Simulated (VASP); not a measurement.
# MoS2 (P-3m1) in VASP: notebook

MoS2 is run at these levels: PBE+D3(BJ); tasks: single point.

All numbers are computed with VASP 6.6.1; they aren't measurements. Logs are shortened: lines on timing, memory, paths and dates and some standing lists are left out, and cuts for length are marked.

## (1) The cell of the first run

The typed cell holds 6 atoms: a = 3.126 Å, b = 3.126 Å, c = 12.250 Å, α = 90.00°, β = 90.00°, γ = 120.00°.

## (2) Single point, PBE+D3(BJ), collinear spin

Input file INCAR:

```
SYSTEM = MoS2
  PREC = Accurate
  ENCUT = 520
  EDIFF = 1E-6
  ISMEAR = 0
  SIGMA = 0.1
  LREAL = .FALSE.
  LASPH = .TRUE.
  NELM = 150
  ALGO = Normal
  ISIF = 2
  LWAVE = .FALSE.
  LCHARG = .FALSE.
  ISPIN = 2
  MAGMOM = 0 0 0 0 1 1
  LORBIT = 11
  LMAXMIX = 4
  GGA = PE
  IVDW = 12
  NBANDS = 39
```

Input file KPOINTS:

```
Automatic mesh
0
G
  6 6 2
  0 0 0
```

Input file POSCAR:

```
MoS2
1.0
    3.1260910016      0.0000000000      0.0000000000
   -1.5630455008      2.7072742220      0.0000000000
    0.0000000000      0.0000000000     12.2496610554
S Mo
4 2
Direct
    0.3333333333      0.6666666667      0.1172435443
    0.6666666667      0.3333333333      0.6175254370
    0.6666666667      0.3333333333      0.8827564557
    0.3333333333      0.6666666667      0.3824745630
    0.3333333333      0.6666666667      0.7501434882
    0.6666666667      0.3333333333      0.2498565118
```

Potentials or basis: VASP PAW PBE potentials, release 64 (S, Mo_sv).

Run with:

```bash
cat potpaw_PBE.64/S/POTCAR potpaw_PBE.64/Mo_sv/POTCAR > POTCAR
mpirun -np 1 vasp_std > vasp.out
```

OUTCAR:

```text
SYSTEM = MoS2
   PREC = Accurate
   ENCUT = 520
   EDIFF = 1E-6
   ISMEAR = 0
   LREAL = .FALSE.
   LASPH = .TRUE.
   NELM = 150
   ISIF = 2
   ISPIN = 2
   LORBIT = 11
   GGA = PE
   IVDW = 12
 IVDW          = 12

 ion  position               nearest neighbor table
   1  0.333  0.667  0.117-   6 2.43   6 2.43   6 2.43
   2  0.667  0.333  0.618-   5 2.43   5 2.43   5 2.43
   3  0.667  0.333  0.883-   5 2.43   5 2.43   5 2.43
   4  0.333  0.667  0.382-   6 2.43   6 2.43   6 2.43
   5  0.333  0.667  0.750-   3 2.43   3 2.43   3 2.43   2 2.43   2 2.43   2 2.43
   6  0.667  0.333  0.250-   1 2.43   1 2.43   1 2.43   4 2.43   4 2.43   4 2.43

  LATTYP: Found a hexagonal cell.
 ALAT       =     3.1260910016
 C/A-ratio  =     3.9185235008

  Lattice vectors:

 A1 = (   3.1260910016,   0.0000000000,   0.0000000000)
 A2 = (  -1.5630455008,   2.7072742220,   0.0000000000)
 A3 = (   0.0000000000,   0.0000000000,  12.2496610554)

Analysis of symmetry for initial positions (statically):
=====================================================================
 Subroutine PRICEL returns:
 Original cell was already a primitive cell.

 Routine SETGRP: Setting up the symmetry group for a
 hexagonal supercell.

 Subroutine GETGRP returns: Found 12 space group operations
 (whereof 12 operations were pure point group operations)
 out of a pool of 24 trial point group operations.

The static configuration has the point symmetry D_3d.

Analysis of symmetry for dynamics (positions and initial velocities):
=====================================================================
 Subroutine PRICEL returns:
 Original cell was already a primitive cell.

 Routine SETGRP: Setting up the symmetry group for a
 hexagonal supercell.

 Subroutine GETGRP returns: Found 12 space group operations
 (whereof 12 operations were pure point group operations)
 out of a pool of 24 trial point group operations.

The dynamic configuration has the point symmetry D_3d.

Analysis of structural, dynamic, and magnetic symmetry:
=====================================================================
 Subroutine PRICEL returns:
 Original cell was already a primitive cell.

 Routine SETGRP: Setting up the symmetry group for a
 hexagonal supercell.

 Subroutine GETGRP returns: Found 12 space group operations
 (whereof 12 operations were pure point group operations)
 out of a pool of 24 trial point group operations.

The overall configuration has the point symmetry D_3d.

 Subroutine INISYM returns: Found 12 space group operations
[... 130 lines left out ...]
 NGX is ok and might be reduce to    24
   NGX = 11   NGY = 11   NGZ = 45

 number of electron      52.0000001 magnetization       0.0006425

 Free energy of the ion-electron system (eV)
  ---------------------------------------------------
  ext. energy  EPLUGINS =         0.00000000
  ---------------------------------------------------
  free energy    TOTEN  =       -43.43386988 eV

  energy without entropy =      -43.43386988  energy(sigma->0) =      -43.43386988

 E-fermi :   8.1451     XC(G=0): -11.0673

 val. band max:        7.7374443481   @ k =   0.0000   0.0000   0.0000
 cond. band min:       8.5677766486   @ k =   0.1667   0.1667   0.0000
 fundamental gap:      0.8303323006
 Fermi energy:         8.1451337895

 spin component 1

 k-point     1 :       0.0000    0.0000    0.0000
  band No.  band energies     occupation
      1     -53.5675      1.00000
      2     -53.5675      1.00000
      3     -27.7314      1.00000
      4     -27.7313      1.00000
      5     -27.4501      1.00000
      6     -27.4501      1.00000
[... 563 lines left out ...]
     37      15.2182      0.00000
     38      15.2182      0.00000
 Fermi energy:         8.1451337895

 spin component 2

 k-point     1 :       0.0000    0.0000    0.0000
  band No.  band energies     occupation
      1     -53.5675      1.00000
      2     -53.5675      1.00000
      3     -27.7314      1.00000
      4     -27.7313      1.00000
      5     -27.4501      1.00000
      6     -27.4501      1.00000
[... 563 lines left out ...]
     37      15.2183      0.00000
     38      15.2183      0.00000
 [bands above 38 left out]

------------------------ aborting loop because EDIFF is reached ----------------------------------------

 Edisp (eV)   -2.63012

 E8    (eV) :    -1.0605

  FORCE on cell =-STRESS in cart. coord.  units (eV):
  Direction    XX          YY          ZZ          XY          YZ          ZX
  --------------------------------------------------------------------------------------
  -------------------------------------------------------------------------------------
  Total      -0.61720    -0.61720    -5.90049     0.00000     0.00000     0.00000
  in kB      -9.53854    -9.53854   -91.18856     0.00000     0.00000     0.00000
  external pressure =      -36.76 kB  Pullay stress =        0.00 kB

 VOLUME and BASIS-vectors are now :
 -----------------------------------------------------------------------------
  energy-cutoff  :      520.00
  volume of cell :      103.67
      direct lattice vectors                 reciprocal lattice vectors
     3.126091002  0.000000000  0.000000000     0.319888320  0.184687608  0.000000000
    -1.563045501  2.707274222  0.000000000     0.000000000  0.369375216  0.000000000
     0.000000000  0.000000000 12.249661055     0.000000000  0.000000000  0.081634912

 POSITION                                       TOTAL-FORCE (eV/Angst)
 -----------------------------------------------------------------------------------
     -0.00000      1.80485      1.43619         0.000000     -0.000000      0.926588
      1.56305      0.90242      7.56448        -0.000000      0.000000      0.924179
      1.56305      0.90242     10.81347         0.000000      0.000000     -0.926588
     -0.00000      1.80485      4.68518        -0.000000      0.000000     -0.924179
     -0.00000      1.80485      9.18900         0.000000      0.000000     -0.001763
      1.56305      0.90242      3.06066        -0.000000     -0.000000      0.001763
 -----------------------------------------------------------------------------------
    total drift:                               -0.000000      0.000000      0.000000

  FREE ENERGIE OF THE ION-ELECTRON SYSTEM (eV)
  ---------------------------------------------------
  free  energy   TOTEN  =       -46.0639898641 eV

  energy  without entropy=      -46.0639898640  energy(sigma->0) =      -46.06398986

 total charge

# of ion       s       p       d       tot
------------------------------------------
    1        1.368   2.323   0.000   3.691
    2        1.368   2.323   0.000   3.691
    3        1.368   2.323   0.000   3.691
    4        1.368   2.323   0.000   3.691
    5        2.286   6.214   3.922  12.422
    6        2.286   6.214   3.922  12.422
--------------------------------------------------
tot         10.042  21.721   7.844  39.607

 magnetization (x)

# of ion       s       p       d       tot
------------------------------------------
    1       -0.000  -0.000   0.000  -0.000
    2       -0.000  -0.000   0.000  -0.000
    3       -0.000  -0.000   0.000  -0.000
    4       -0.000  -0.000   0.000  -0.000
    5        0.000  -0.000  -0.000  -0.000
    6        0.000  -0.000  -0.000  -0.000
--------------------------------------------------
tot         -0.000  -0.000  -0.000  -0.000
```

Run time: 2.1 min. Hardware: 1 thread of Intel Xeon Platinum 8488C (Sapphire Rapids), shared host; peak memory 0.31 GiB.

Results:

* Free energy: -46.0640 eV
* Pressure: -3.7 GPa
* Largest force: 0.927 eV/Å
* Band gap on the k mesh: 0.83 eV (least direct gap 1.85 eV)
* Net moment: 0.00 μB per cell
* Valence electrons inside the program's atomic spheres: S 3.69; Mo 12.42
* Dispersion energy per atom: -0.438 eV

Forces in eV/Å, atoms in the order of the input:
```
S    0.000  0.000  0.927
S    0.000  0.000  0.924
S    0.000  0.000 -0.927
S    0.000  0.000 -0.924
Mo   0.000  0.000 -0.002
Mo   0.000  0.000  0.002
```

Caveat: the stress differs along the axes, from -9 to -1 GPa. A k mesh can miss the band edges.

## (3) Single point, PBE+D3(BJ)

Input file INCAR:

```
  ALGO = Normal
  EDIFF = 1E-6
  ENCUT = 520
  GGA = PE
  ISIF = 2
  ISMEAR = 0
  IVDW = 12
  LASPH = T
  LCHARG = F
  LREAL = F
  LWAVE = F
  NBANDS = 35
  NELM = 60
  PREC = Accurate
  SIGMA = 0.02
```

Input file KPOINTS:

```
k-points
0
Gamma
  12 12 4
```

Input file POSCAR:

```
MoS2
1.0
    3.1496144066      0.0000000000      0.0000000000
   -1.5748072033      2.7276460883      0.0000000000
    0.0000000000      0.0000000000     12.0877483155
S Mo
4 2
Direct
    0.3333333333      0.6666666667      0.1202250824
    0.6666666667      0.3333333333      0.6207160302
    0.6666666667      0.3333333333      0.8797749176
    0.3333333333      0.6666666667      0.3792839698
    0.3333333333      0.6666666667      0.7502463924
    0.6666666667      0.3333333333      0.2497536076
```

Potentials or basis: VASP PAW PBE potentials, release 64 (S, Mo_sv).

Run with:

```bash
cat potpaw_PBE.64/S/POTCAR potpaw_PBE.64/Mo_sv/POTCAR > POTCAR
mpirun -np 1 vasp_std > vasp.out
```

OUTCAR:

```text
EDIFF = 1E-6
   ENCUT = 520
   GGA = PE
   ISIF = 2
   ISMEAR = 0
   IVDW = 12
   LASPH = T
   LREAL = F
   NELM = 60
   PREC = Accurate
 IVDW          = 12

 ion  position               nearest neighbor table
   1  0.333  0.667  0.120-   6 2.40   6 2.40   6 2.40
   2  0.667  0.333  0.621-   5 2.40   5 2.40   5 2.40
   3  0.667  0.333  0.880-   5 2.40   5 2.40   5 2.40
   4  0.333  0.667  0.379-   6 2.40   6 2.40   6 2.40
   5  0.333  0.667  0.750-   3 2.40   3 2.40   3 2.40   2 2.40   2 2.40   2 2.40
   6  0.667  0.333  0.250-   1 2.40   1 2.40   1 2.40   4 2.40   4 2.40   4 2.40

  LATTYP: Found a hexagonal cell.
 ALAT       =     3.1496144066
 C/A-ratio  =     3.8378502112

  Lattice vectors:

 A1 = (   3.1496144066,   0.0000000000,   0.0000000000)
 A2 = (  -1.5748072033,   2.7276460883,   0.0000000000)
 A3 = (   0.0000000000,   0.0000000000,  12.0877483155)

Analysis of symmetry for initial positions (statically):
=====================================================================
 Subroutine PRICEL returns:
[... 182 lines left out ...]
 cond. band min:       8.7473510195   @ k =   0.1667   0.1667   0.0000
 fundamental gap:      0.7989043426
 Fermi energy:         8.0473671663

 k-point     1 :       0.0000    0.0000    0.0000
  band No.  band energies     occupation
      1     -53.5911      2.00000
      2     -53.5911      2.00000
      3     -27.7546      2.00000
      4     -27.7545      2.00000
      5     -27.5135      2.00000
      6     -27.5135      2.00000
[... 901 lines left out ...]
     34      10.7276      0.00000
     35      15.1401      0.00000

 [... further k-points ...]

------------------------ aborting loop because EDIFF is reached ----------------------------------------

 Edisp (eV)   -2.62509

 E8    (eV) :    -1.0585

  FORCE on cell =-STRESS in cart. coord.  units (eV):
  Direction    XX          YY          ZZ          XY          YZ          ZX
  --------------------------------------------------------------------------------------
  -------------------------------------------------------------------------------------
  Total      -0.10080    -0.10080    -0.11973     0.00000     0.00000     0.00000
  in kB      -1.55513    -1.55513    -1.84717     0.00000     0.00000     0.00000
  external pressure =       -1.65 kB  Pullay stress =        0.00 kB

 VOLUME and BASIS-vectors are now :
 -----------------------------------------------------------------------------
  energy-cutoff  :      520.00
  volume of cell :      103.85
      direct lattice vectors                 reciprocal lattice vectors
     3.149614407  0.000000000  0.000000000     0.317499183  0.183308239  0.000000000
    -1.574807203  2.727646088  0.000000000     0.000000000  0.366616477  0.000000000
     0.000000000  0.000000000 12.087748316     0.000000000  0.000000000  0.082728394

 POSITION                                       TOTAL-FORCE (eV/Angst)
 -----------------------------------------------------------------------------------
     -0.00000      1.81843      1.45325         0.000000      0.000000      0.016224
      1.57481      0.90922      7.50306        -0.000000      0.000000      0.011010
      1.57481      0.90922     10.63450        -0.000000     -0.000000     -0.016224
     -0.00000      1.81843      4.58469         0.000000      0.000000     -0.011010
     -0.00000      1.81843      9.06879        -0.000000      0.000000     -0.001735
      1.57481      0.90922      3.01896         0.000000     -0.000000      0.001735
 -----------------------------------------------------------------------------------
    total drift:                                0.000000     -0.000000      0.000000

  FREE ENERGIE OF THE ION-ELECTRON SYSTEM (eV)
  ---------------------------------------------------
  free  energy   TOTEN  =       -46.1703504592 eV

  energy  without entropy=      -46.1703504592  energy(sigma->0) =      -46.17035046
```

stdout:

```text
POSCAR found type information on POSCAR S Mo
 POSCAR found :  2 types and       6 ions
 scaLAPACK will be used
 LDA part: xc-table for (Slater+PW92), standard interpolation
 POSCAR, INCAR and KPOINTS ok, starting setup
 FFT: planning ... GRIDC
 FFT: planning ... GRID_SOFT
 FFT: planning ... GRID
 WAVECAR not read
 entering main loop
```

Run time: 4.3 min. Hardware: 1 thread of Intel Xeon Platinum 8488C (Sapphire Rapids), shared host; peak memory 0.35 GiB.

What came out:

```yaml
Free_energy: -46.1704 eV
Pressure: -0.2 GPa
Largest_force: 0.016 eV/Å
Band_gap_on_the_k_mesh: 0.80 eV (least direct gap 1.70 eV)
Dispersion_energy_per_atom: -0.438 eV
```

Forces on the atoms (eV/Å):
```
S    0.000  0.000  0.016
S    0.000  0.000  0.011
S    0.000  0.000 -0.016
S    0.000  0.000 -0.011
Mo   0.000  0.000 -0.002
Mo   0.000  0.000  0.002
```

Caveat: semilocal functionals underestimate gaps, and a narrow one can read as zero. A k mesh can miss the band edges.
